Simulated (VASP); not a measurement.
# HfSiO4 (I4_1/amd) in VASP: relaxation of cell and atoms with PBEsol

Aim: the relaxation of cell and atoms of HfSiO4 with PBEsol.

All numbers are computed with VASP 6.6.1; they aren't measurements. Logs are shortened: lines on timing, memory, paths and dates and some standing lists are left out, and cuts for length are marked.

**1. The cell of the first run**

Symmetry: I4_1/amd, No. 141, tetragonal system. The conventional cell has a = 6.553 Å, b = 6.553 Å, c = 5.964 Å, α = 90.00°, β = 90.00°, γ = 90.00°. Hf (site symmetry -4m2) has 8 O at 2.10 to 2.26 Å within 2.8 Å. Within 2.2 Å of Si (site symmetry -4m2) lie 4 O at 1.62 Å. O (site symmetry m) has 1 Si at 1.62 Å and 2 Hf at 2.10 to 2.26 Å within 2.3 Å.

**2. Relaxation of cell and atoms, PBEsol**

INCAR

```
SYSTEM = HfSiO4
PREC = Accurate
ENCUT = 600
EDIFF = 1E-6
ISMEAR = 0
SIGMA = 0.02
LREAL = .False.
LASPH = .True.
NELM = 80
ALGO = Normal
ISIF = 3
LWAVE = .False.
LCHARG = .False.
GGA = PS
IBRION = 2
NSW = 100
EDIFFG = -0.005
```

KPOINTS

```
regular mesh
0
Gamma
  6 6 6
  0 0 0
```

POSCAR

```
HfSiO4
1.0
   -3.2767016805      3.2767016805      2.9822469604
    3.2767016805     -3.2767016805      2.9822469604
    3.2767016805      3.2767016805     -2.9822469604
Hf Si O
2 2 8
Direct
    0.0000000000      0.0000000000      0.0000000000
    0.7500000000      0.2500000000      0.5000000000
    0.2500000000      0.7500000000      0.5000000000
    0.5000000000      0.5000000000      0.0000000000
    0.1340875500      0.3192007700      0.8148867800
    0.0692007700      0.7543139800      0.6851132200
    0.0692007700      0.3840875500      0.3148867800
    0.5043139800      0.3192007700      0.1851132200
    0.6807992300      0.4956860200      0.8148867800
    0.6159124500      0.9307992300      0.6851132200
    0.2456860200      0.9307992300      0.3148867800
    0.6807992300      0.8659124500      0.1851132200
```

Potentials or basis: VASP PAW PBE potentials, release 64 (Hf_pv, Si, O).

Command:

```sh
$ cat potpaw_PBE.64/Hf_pv/POTCAR potpaw_PBE.64/Si/POTCAR potpaw_PBE.64/O/POTCAR > POTCAR
$ mpirun -np 1 vasp_std > vasp.out
```

OUTCAR:

```text
SYSTEM = HfSiO4
   PREC = Accurate
   ENCUT = 600
   EDIFF = 1E-6
   ISMEAR = 0
   LREAL = .False.
   LASPH = .True.
   NELM = 80
   ISIF = 3
   GGA = PS
   IBRION = 2
   NSW = 100
   EDIFFG = -0.005

 ion  position               nearest neighbor table
   1  0.000  0.000  0.000-   7 2.10  10 2.10   6 2.10  11 2.10   8 2.26   9 2.26  12 2.26   5 2.26
                             4 2.98   4 2.98   2 3.60   2 3.60   2 3.60   2 3.60
   2  0.750  0.250  0.500-   5 2.10  12 2.10   9 2.10   8 2.10   6 2.26  11 2.26   7 2.26  10 2.26
                             3 2.98   3 2.98   1 3.60   1 3.60   1 3.60   1 3.60
   3  0.250  0.750  0.500-   6 1.62  11 1.62  10 1.62   7 1.62   2 2.98   2 2.98
   4  0.500  0.500  0.000-   8 1.62   9 1.62   5 1.62  12 1.62   1 2.98   1 2.98
   5  0.134  0.319  0.815-   4 1.62   2 2.10   1 2.26
   6  0.069  0.754  0.685-   3 1.62   1 2.10   2 2.26
   7  0.069  0.384  0.315-   3 1.62   1 2.10   2 2.26
   8  0.504  0.319  0.185-   4 1.62   2 2.10   1 2.26
   9  0.681  0.496  0.815-   4 1.62   2 2.10   1 2.26
  10  0.616  0.931  0.685-   3 1.62   1 2.10   2 2.26
  11  0.246  0.931  0.315-   3 1.62   1 2.10   2 2.26
  12  0.681  0.866  0.185-   4 1.62   2 2.10   1 2.26

  LATTYP: Found a body centered tetragonal cell.
 ALAT       =     6.5534033610
 C/A-ratio  =     0.9101368544

  Lattice vectors:

 A1 = (  -3.2767016805,   3.2767016805,   2.9822469604)
 A2 = (   3.2767016805,  -3.2767016805,   2.9822469604)
 A3 = (   3.2767016805,   3.2767016805,  -2.9822469604)

Analysis of symmetry for initial positions (statically):
=====================================================================
 Subroutine PRICEL returns:
 Original cell was already a primitive cell.

 Routine SETGRP: Setting up the symmetry group for a
 body centered tetragonal supercell.

 Subroutine GETGRP returns: Found 16 space group operations
 (whereof  8 operations were pure point group operations)
 out of a pool of 16 trial point group operations.

The static configuration has the point symmetry D_2d.
 The point group associated with its full space group is D_4h.

Analysis of symmetry for dynamics (positions and initial velocities):
=====================================================================
 Subroutine PRICEL returns:
 Original cell was already a primitive cell.

 Routine SETGRP: Setting up the symmetry group for a
 body centered tetragonal supercell.

 Subroutine GETGRP returns: Found 16 space group operations
 (whereof  8 operations were pure point group operations)
 out of a pool of 16 trial point group operations.

The dynamic configuration has the point symmetry D_2d.
 The point group associated with its full space group is D_4h.

 Subroutine INISYM returns: Found 16 space group operations
[... 131 lines left out ...]
   EFERMI =   0.00;   METHOD = LEGACY
   ISMEAR =     0;   SIGMA  =   0.02  broadening in eV -4-tet -1-fermi 0-gaus
   EFERMI_NEDOS =   21; number of points for ismear=-14 and -15
   IALGO  =     38    algorithm
   IMIX   =      4    mixing-type and parameters
     AMIX     =   0.40;   BMIX     =  1.00
     AMIX_MAG =   1.60;   BMIX_MAG =  1.00
  volume/ion in A,a.u.               =      10.67        72.03
  Fermi-wavevector in a.u.,A,eV,Ry     =   1.375689  2.599675 25.749296  1.892520
  Thomas-Fermi vector in A             =   2.501002
   LORBIT       =      0    0 simple, 1 ext, 2 COOP (PROOUT), +10 PAW based schemes
   GGA     = PS    functional components
   LHFCALC =     F    Hartree Fock is set to
   AEXX    =    0.0000 exact exchange contribution
   IVDW    =     0    specifies the selected vdW correction
   LEPSILON=     F    determine dielectric tensor
   LRPA    =     F    only Hartree local field effects (RPA)
 conjugate gradient relaxation of ions
 non-spin polarized calculation
 Gauss-broadening in eV      SIGMA  =   0.02
  energy-cutoff  :      600.00
  volume of cell :      128.08
 maximum number of plane-waves:      4308
 NGX is ok and might be reduce to    48
   NGX = 21   NGY = 21   NGZ = 21

--------------------------------------- Ionic step        1  -------------------------------------------

 number of electron      76.0000008 magnetization

 Free energy of the ion-electron system (eV)
  ---------------------------------------------------
  ext. energy  EPLUGINS =         0.00000000
  ---------------------------------------------------
  free energy    TOTEN  =      -113.46557823 eV

  energy without entropy =     -113.46557823  energy(sigma->0) =     -113.46557823

------------------------ aborting loop because EDIFF is reached ----------------------------------------

  FORCE on cell =-STRESS in cart. coord.  units (eV):
  Direction    XX          YY          ZZ          XY          YZ          ZX
  --------------------------------------------------------------------------------------
  -------------------------------------------------------------------------------------
  Total        0.5161141      0.5161141      0.4378064      0.0000000     -0.0000000      0.0000000
  in kB        6.4562289      6.4562289      5.4766532      0.0000000     -0.0000000      0.0000000
  external PRESSURE =       6.1297037 kB  Pullay stress =       0.0000000 kB
[... 263 lines left out ...]
--------------------------------------- Ionic step        7  -------------------------------------------

 number of electron      76.0000012 magnetization

 Free energy of the ion-electron system (eV)
  ---------------------------------------------------
  ext. energy  EPLUGINS =         0.00000000
  ---------------------------------------------------
  free energy    TOTEN  =      -113.48023583 eV

  energy without entropy =     -113.48023583  energy(sigma->0) =     -113.48023583

 E-fermi :   3.3613     XC(G=0): -11.3876

 val. band max:        3.2175832141   @ k =   0.0000   0.0000   0.0000
 cond. band min:       8.6192604450   @ k =   0.5000   0.5000   0.0000
 fundamental gap:      5.4016772309
 Fermi energy:         3.3612754923

 k-point     1 :       0.0000    0.0000    0.0000
  band No.  band energies     occupation
      1     -25.9429      2.00000
      2     -25.9429      2.00000
      3     -25.8591      2.00000
      4     -25.8476      2.00000
      5     -25.7495      2.00000
      6     -25.7495      2.00000
[... 1141 lines left out ...]
     44      10.5259      0.00000
     45      11.1595      0.00000

 [... further k-points ...]

------------------------ aborting loop because EDIFF is reached ----------------------------------------

  FORCE on cell =-STRESS in cart. coord.  units (eV):
  Direction    XX          YY          ZZ          XY          YZ          ZX
  --------------------------------------------------------------------------------------
  -------------------------------------------------------------------------------------
  Total       -0.0138998     -0.0138998     -0.0068493      0.0000000      0.0000000      0.0000000
  in kB       -0.1737303     -0.1737303     -0.0856080      0.0000000      0.0000000      0.0000000
  external PRESSURE =      -0.1443562 kB  Pullay stress =       0.0000000 kB
[... 27 lines left out ...]
  FREE ENERGIE OF THE ION-ELECTRON SYSTEM (eV)
  ---------------------------------------------------
  free  energy   TOTEN  =      -113.4802358320 eV

  energy  without entropy=     -113.4802358320  energy(sigma->0) =     -113.48023583

 reached required accuracy - stopping structural energy minimisation
```

CONTCAR:

```text
HfSiO4
   1.00000000000000
    -3.2796329040967120    3.2796329040967120    2.9794304477953522
     3.2796329040967120   -3.2796329040967120    2.9794304477953522
     3.2796329040967120    3.2796329040967120   -2.9794304477953522
  Hf              Si              O
     2     2     8
Direct
     0.0000000000000000    0.0000000000000000    0.0000000000000000
     0.7500000000000000    0.2500000000000000    0.5000000000000000
     0.2500000000000000    0.7500000000000000    0.5000000000000000
     0.5000000000000000    0.5000000000000000    0.0000000000000000
     0.1321144706827229    0.3174132450677396    0.8147012256149904
     0.0674132450677396    0.7527120094527483    0.6852987743850096
     0.0674132450677396    0.3821144706827229    0.3147012256149904
     0.5027120094527483    0.3174132450677396    0.1852987743850096
     0.6825867549322604    0.4972879905472516    0.8147012256149904
     0.6178855293172771    0.9325867549322604    0.6852987743850096
     0.2472879905472515    0.9325867549322604    0.3147012256149904
     0.6825867549322604    0.8678855293172771    0.1852987743850096

  0.00000000E+00  0.00000000E+00  0.00000000E+00
  0.00000000E+00  0.00000000E+00  0.00000000E+00
  0.00000000E+00  0.00000000E+00  0.00000000E+00
  0.00000000E+00  0.00000000E+00  0.00000000E+00
  0.00000000E+00  0.00000000E+00  0.00000000E+00
  0.00000000E+00  0.00000000E+00  0.00000000E+00
  0.00000000E+00  0.00000000E+00  0.00000000E+00
  0.00000000E+00  0.00000000E+00  0.00000000E+00
  0.00000000E+00  0.00000000E+00  0.00000000E+00
  0.00000000E+00  0.00000000E+00  0.00000000E+00
  0.00000000E+00  0.00000000E+00  0.00000000E+00
  0.00000000E+00  0.00000000E+00  0.00000000E+00
```

Run time: 11 min. Hardware: 1 thread of Intel Xeon 6975P-C (Granite Rapids), shared host; peak memory 0.43 GiB.

Results:

- Free energy: -113.4802 eV
- Relaxed volume: 10.68 Å³/atom
- Relaxed cell: a = 5.513 Å, b = 5.513 Å, c = 5.513 Å, α = 106.98°, β = 106.98°, γ = 114.57°
- Space group after relaxing (to 0.1 Å): I4_1/amd (No. 141)
- Energy gained by relaxing: 1.2 meV/atom
- Ionic steps: 7
- Pressure after relaxing: 0.0 GPa
- Band gap on the k mesh: 5.40 eV (least direct gap 5.77 eV)

Forces on the atoms (eV/Å):
```
Hf   0.000  0.000  0.000
Hf   0.000  0.000  0.000
Si   0.000  0.000  0.000
Si   0.000  0.000  0.000
O    0.000 -0.003  0.001
O    0.003  0.000  0.001
O   -0.003  0.000  0.001
O    0.000  0.003  0.001
O   -0.003  0.000 -0.001
O    0.000  0.003 -0.001
O    0.000 -0.003 -0.001
O    0.003  0.000 -0.001
```

Step by step:
```
step  energy change (eV)  largest force (eV/Å)  pressure (GPa)  volume (Å³)
   1              0.0000                0.4198            0.61       128.08
   2              0.0271                0.7104           -2.21       128.84
   3             -0.0126                0.0660           -0.45       128.35
   4             -0.0138                0.0367            0.44       127.89
   5             -0.0139                0.0402            0.28       127.97
   6             -0.0146                0.0138            0.10       128.10
   7             -0.0147                0.0030           -0.01       128.19
```

Final structure:
```yaml
crystal:
  lattice:
    - [-3.27963, 3.27963, 2.97943]
    - [3.27963, -3.27963, 2.97943]
    - [3.27963, 3.27963, -2.97943]
  atoms:
    - { symbol: Hf, position: [0.00000, 0.00000, 0.00000] }
    - { symbol: Hf, position: [0.75000, 0.25000, 0.50000] }
    - { symbol: Si, position: [0.25000, 0.75000, 0.50000] }
    - { symbol: Si, position: [0.50000, 0.50000, 0.00000] }
    - { symbol: O, position: [0.13211, 0.31741, 0.81470] }
    - { symbol: O, position: [0.06741, 0.75271, 0.68530] }
    - { symbol: O, position: [0.06741, 0.38211, 0.31470] }
    - { symbol: O, position: [0.50271, 0.31741, 0.18530] }
    - { symbol: O, position: [0.68259, 0.49729, 0.81470] }
    - { symbol: O, position: [0.61789, 0.93259, 0.68530] }
    - { symbol: O, position: [0.24729, 0.93259, 0.31470] }
    - { symbol: O, position: [0.68259, 0.86789, 0.18530] }
```

Levels at points of the mesh, in eV from the valence-band top:
| k point | band 35 | band 36 | band 37 | band 38 | band 39 | band 40 | band 41 | band 42 |
| --- | --- | --- | --- | --- | --- | --- | --- | --- |
| (0.00, 0.00, 0.00) | -0.56 | -0.56 | -0.56 | 0.00 | 5.82 | 6.03 | 6.16 | 6.25 |
| (0.50, 0.00, 0.00) | -0.96 | -0.83 | -0.26 | -0.19 | 5.70 | 5.84 | 6.63 | 6.82 |
| (0.50, 0.50, 0.00) | -0.93 | -0.93 | -0.62 | -0.62 | 5.40 | 5.40 | 6.55 | 6.55 |
| (0.50, 0.50, 0.50) | -1.12 | -1.12 | -0.86 | -0.86 | 6.34 | 6.34 | 6.59 | 6.59 |

Caveat: the PAW data sets were made with another functional, which shifts forces and pressure a little; spin-orbit coupling is left out, which moves the levels of the heavy elements.
